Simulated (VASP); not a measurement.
# Sr2W2CN2 (C2/m) in VASP: single point with PBE

Aim: the single point of Sr2W2CN2 with PBE.

Program: VASP 6.6.1. These are calculated values, not measurements. Logs are shortened: lines on timing, memory, paths and dates and some standing lists are left out, and cuts for length are marked.

## Step 1: The cell of the first run

The structure is monoclinic, space group C2/m (No. 12). Conventional cell: a = 9.242 Å, b = 4.083 Å, c = 6.963 Å, α = 90.00°, β = 97.84°, γ = 90.00°. N (site symmetry m) has 1 C at 1.18 Å within 1.6 Å. C (site symmetry 2/m) has 2 N at 1.18 Å within 1.6 Å. Within 3.8 Å of W (site symmetry m) lie 4 Sr at 2.88 to 2.89 Å and 2 C at 3.29 Å and 5 N at 3.34 to 3.51 Å and 3 W at 3.37 to 3.48 Å. Within 3.3 Å of Sr (site symmetry m) lie 3 N at 2.50 to 2.53 Å and 4 W at 2.88 to 2.89 Å and 3 C at 3.14 to 3.21 Å.

## Step 2: Single point, PBE

The input, INCAR:

```
PREC = Accurate ; ENCUT = 600
EDIFF = 1E-6 ; ISMEAR = -1
SIGMA = 0.1 ; LREAL = False
LASPH = True ; NELM = 120
ALGO = Normal ; ISIF = 2
LWAVE = False ; LCHARG = False
GGA = PE ; NBANDS = 40
GGA_COMPAT = False
```

The input, KPOINTS:

```
regular mesh
0
Gamma
  7 7 4
```

The input, POSCAR:

```
Sr2W2CN2
1.0
    0.0000000000      4.0828430000      0.0000000000
    4.6211490000     -2.0414220000      0.0000000000
    0.9497310000      0.0000000000     -6.8982740000
N C W Sr
2 1 2 2
Direct
    0.1156000000      0.2312000000      0.5542000000
    0.8844000000      0.7688000000      0.4458000000
    0.0000000000      0.0000000000      0.5000000000
    0.3704100000      0.7408200000      0.8517300000
    0.6295900000      0.2591800000      0.1482700000
    0.3176600000      0.6353200000      0.2707900000
    0.6823400000      0.3646800000      0.7292100000
```

Potentials or basis: VASP PAW PBE potentials, release 64 (N, C, W_sv, Sr_sv).

Started as:

```
$ cat potpaw_PBE.64/N/POTCAR potpaw_PBE.64/C/POTCAR potpaw_PBE.64/W_sv/POTCAR potpaw_PBE.64/Sr_sv/POTCAR > POTCAR
$ mpirun -np 1 vasp_std > vasp.out
```

OUTCAR:

```text
PREC = Accurate
   ENCUT = 600
   EDIFF = 1E-6
   ISMEAR = -1
   LREAL = False
   LASPH = True
   NELM = 120
   ISIF = 2
   GGA = PE

 ion  position               nearest neighbor table
   1  0.116  0.231  0.554-   3 1.18   7 2.50   7 2.50   6 2.53
   2  0.884  0.769  0.446-   3 1.18   6 2.50   6 2.50   7 2.53
   3  0.000  0.000  0.500-   1 1.18   2 1.18   6 3.14   7 3.14   7 3.21   6 3.21   6 3.21   7 3.21

   4  0.370  0.741  0.852-   7 2.88   7 2.88   6 2.89   7 2.89   5 3.37   5 3.48   5 3.48   6 4.14

   5  0.630  0.259  0.148-   6 2.88   6 2.88   7 2.89   6 2.89   4 3.37   4 3.48   4 3.48   7 4.14

   6  0.318  0.635  0.271-   2 2.50   2 2.50   1 2.53   5 2.88   5 2.88   4 2.89   5 2.89   3 3.14
                             3 3.21   3 3.21   7 3.85   7 3.85   4 4.14   7 4.61   7 4.61   7 4.70
   7  0.682  0.365  0.729-   1 2.50   1 2.50   2 2.53   4 2.88   4 2.88   5 2.89   4 2.89   3 3.14
                             3 3.21   3 3.21   6 3.85   6 3.85   5 4.14   6 4.61   6 4.61   6 4.70

  LATTYP: Found a base centered monoclinic cell.
 ALAT       =     9.2422980000
 B/A-ratio  =     0.4417562602
 C/A-ratio  =     0.7534213860
 COS(beta)  =    -0.1363900545

  Lattice vectors:

 A1 = (  -4.6211490000,  -2.0414210000,   0.0000000000)
 A2 = (  -4.6211490000,   2.0414220000,   0.0000000000)
 A3 = (   0.9497310000,   0.0000000000,  -6.8982740000)

Analysis of symmetry for initial positions (statically):
=====================================================================
 Subroutine PRICEL returns:
 Original cell was already a primitive cell.

 Routine SETGRP: Setting up the symmetry group for a
 base centered monoclinic supercell.

 Subroutine GETGRP returns: Found  4 space group operations
 (whereof  4 operations were pure point group operations)
 out of a pool of  4 trial point group operations.

The static configuration has the point symmetry C_2h.

Analysis of symmetry for dynamics (positions and initial velocities):
=====================================================================
 Subroutine PRICEL returns:
 Original cell was already a primitive cell.

 Routine SETGRP: Setting up the symmetry group for a
 base centered monoclinic supercell.

 Subroutine GETGRP returns: Found  4 space group operations
 (whereof  4 operations were pure point group operations)
 out of a pool of  4 trial point group operations.

The dynamic configuration has the point symmetry C_2h.

 Subroutine INISYM returns: Found  4 space group operations
 (whereof  4 operations are pure point group operations),
[... 111 lines left out ...]
   NFREE  =      0    steps in history (QN), initial steepest desc. (CG)
   ISIF   =      2    stress and relaxation
   ISYM   =      2    0-nonsym 1-usesym 2-fastsym
   POTIM  = 0.5000    time-step for ionic-motion
   TEBEG  =    0.0;   TEEND  =   0.0 temperature during run
   PSTRESS=    0.0 pullay stress
   NELECT =      62.0000    total number of electrons
   NUPDOWN=      -1.0000    fix difference up-down
   EMIN   =  10.00;   EMAX   =-10.00  energy-range for DOS
   EFERMI =   0.00;   METHOD = LEGACY
   ISMEAR =    -1;   SIGMA  =   0.10  broadening in eV -4-tet -1-fermi 0-gaus
   EFERMI_NEDOS =   21; number of points for ismear=-14 and -15
   IALGO  =     38    algorithm
   IMIX   =      4    mixing-type and parameters
     AMIX     =   0.40;   BMIX     =  1.00
     AMIX_MAG =   1.60;   BMIX_MAG =  1.00
  volume/ion in A,a.u.               =      18.59       125.47
  Fermi-wavevector in a.u.,A,eV,Ry     =   1.278560  2.416128 22.241648  1.634715
  Thomas-Fermi vector in A             =   2.411095
   LORBIT       =      0    0 simple, 1 ext, 2 COOP (PROOUT), +10 PAW based schemes
   GGA     = PE    functional components
   LHFCALC =     F    Hartree Fock is set to
   AEXX    =    0.0000 exact exchange contribution
   IVDW    =     0    specifies the selected vdW correction
   LEPSILON=     F    determine dielectric tensor
   LRPA    =     F    only Hartree local field effects (RPA)
 non-spin polarized calculation
  energy-cutoff  :      600.00
  volume of cell :      130.15
 maximum number of plane-waves:      4374
 NGX is ok and might be reduce to    36

 number of electron      62.0000000 magnetization

 Free energy of the ion-electron system (eV)
  ---------------------------------------------------
  ext. energy  EPLUGINS =         0.00000000
  ---------------------------------------------------
  free energy    TOTEN  =       -42.90649155 eV

  energy without entropy =      -42.59280270  energy(sigma->0) =      -42.74964713

 E-fermi :   4.5127     XC(G=0): -10.3579

 val. band max:        4.5108020872   @ k =  -0.4286   0.0000   0.2500
 cond. band min:       4.5153788481   @ k =   0.1429   0.1429   0.0000
 fundamental gap:      0.0045767609
 Fermi energy:         4.5127293757

 k-point     1 :       0.0000    0.0000    0.0000
  band No.  band energies     occupation
      1     -69.3572      2.00000
      2     -69.3536      2.00000
      3     -33.6228      2.00000
      4     -33.5948      2.00000
      5     -33.5780      2.00000
      6     -33.5776      2.00000
[... 1021 lines left out ...]
     39       8.5506      0.00000
     40       9.3460      0.00000

 [... further k-points ...]

------------------------ aborting loop because EDIFF is reached ----------------------------------------

  FORCE on cell =-STRESS in cart. coord.  units (eV):
  Direction    XX          YY          ZZ          XY          YZ          ZX
  --------------------------------------------------------------------------------------
  -------------------------------------------------------------------------------------
  Total       19.4624039      3.5493158      7.9219092     -0.0000020      0.0000003     -4.0771215
  in kB      239.5818820     43.6920209     97.5185758     -0.0000252      0.0000040    -50.1893005
  external PRESSURE =     126.9308262 kB  Pullay stress =       0.0000000 kB

 VOLUME and BASIS-vectors are now :
 -----------------------------------------------------------------------------
  energy-cutoff  :      600.00
  volume of cell :      130.15
      direct lattice vectors                 reciprocal lattice vectors
     0.000000000  4.082843000  0.000000000     0.108198226  0.244927370  0.014896365
     4.621149000 -2.041422000  0.000000000     0.216396398  0.000000000  0.029792723
     0.949731000  0.000000000 -6.898274000     0.000000000  0.000000000 -0.144963798

 POSITION                                       TOTAL-FORCE (eV/Angst)
 -----------------------------------------------------------------------------------
      1.59475     -0.00000     -3.82302         4.888588     -0.000001     -1.771458
      3.97613      2.04142     -3.07525        -4.888588      0.000001      1.771458
      0.47487      0.00000     -3.44914        -0.000000     -0.000000      0.000000
      4.23235     -0.00000     -5.87547         1.009097     -0.000000     -3.502507
      1.33853      2.04142     -1.02281        -1.009097      0.000000      3.502507
      3.19309     -0.00000     -1.86798         0.926250     -0.000000     -1.691954
      2.37779      2.04142     -5.03029        -0.926250      0.000000      1.691954
 -----------------------------------------------------------------------------------
    total drift:                                0.000000      0.000000     -0.000000

  FREE ENERGIE OF THE ION-ELECTRON SYSTEM (eV)
  ---------------------------------------------------
  free  energy   TOTEN  =       -42.9064915469 eV

  energy  without entropy=      -42.5928027037  energy(sigma->0) =      -42.74964713
```

OSZICAR:

```text
N       E                     dE             d eps       ncg     rms          rms(c)
DAV:   1     0.639634483336E+03    0.63963E+03   -0.37101E+04  5112   0.173E+03
DAV:   2    -0.210080207056E+01   -0.64174E+03   -0.61989E+03  5472   0.467E+02
DAV:   3    -0.481982201853E+02   -0.46097E+02   -0.44358E+02  7184   0.114E+02
DAV:   4    -0.499298324585E+02   -0.17316E+01   -0.16959E+01  6752   0.188E+01
DAV:   5    -0.499960100476E+02   -0.66178E-01   -0.66073E-01  7312   0.328E+00    0.451E+01
DAV:   6    -0.430241880147E+02    0.69718E+01   -0.32684E+01  6088   0.244E+01    0.261E+01
DAV:   7    -0.429666618257E+02    0.57526E-01   -0.53477E+00  6008   0.926E+00    0.123E+01
DAV:   8    -0.429161098983E+02    0.50552E-01   -0.78261E-01  6256   0.396E+00    0.105E+00
DAV:   9    -0.429056489804E+02    0.10461E-01   -0.93925E-02  5960   0.135E+00    0.494E-01
DAV:  10    -0.429061785141E+02   -0.52953E-03   -0.97352E-03  6016   0.457E-01    0.187E-01
DAV:  11    -0.429063949971E+02   -0.21648E-03   -0.90214E-04  6576   0.150E-01    0.792E-02
DAV:  12    -0.429064845732E+02   -0.89576E-04   -0.11166E-04  6136   0.604E-02    0.220E-02
DAV:  13    -0.429064903138E+02   -0.57406E-05   -0.22339E-05  6024   0.187E-02    0.912E-03
DAV:  14    -0.429064914988E+02   -0.11850E-05   -0.31303E-06  5120   0.914E-03    0.373E-03
DAV:  15    -0.429064915469E+02   -0.48067E-07   -0.43115E-07  3592   0.355E-03
   1 F= -.42906492E+02 E0= -.42749647E+02  d E =-.313689E+00
```

It took 9.5 min on 1 thread of Intel Xeon 8481C, shared host; peak memory 0.52 GiB.

Results:

- Free energy: -42.9065 eV
- Pressure: 12.7 GPa
- Largest force: 5.200 eV/Å
- Band gap on the k mesh: zero (bands 31 and 32 overlap by 0.44 eV)

Forces on the atoms (eV/Å):
```
N    4.889  0.000 -1.771
N   -4.889  0.000  1.771
C    0.000  0.000  0.000
W    1.009  0.000 -3.503
W   -1.009  0.000  3.503
Sr   0.926  0.000 -1.692
Sr  -0.926  0.000  1.692
```

Stress tensor (GPa, compression positive):
```
23.96  0.00 -5.02
 0.00  4.37  0.00
-5.02  0.00  9.75
```

Caveat: the stress differs along the axes, from 4 to 24 GPa; spin-orbit coupling is left out, which moves the levels of the heavy elements; forces of over 1 eV/Å act on the atoms, so gaps and moduli don't describe the material at rest.
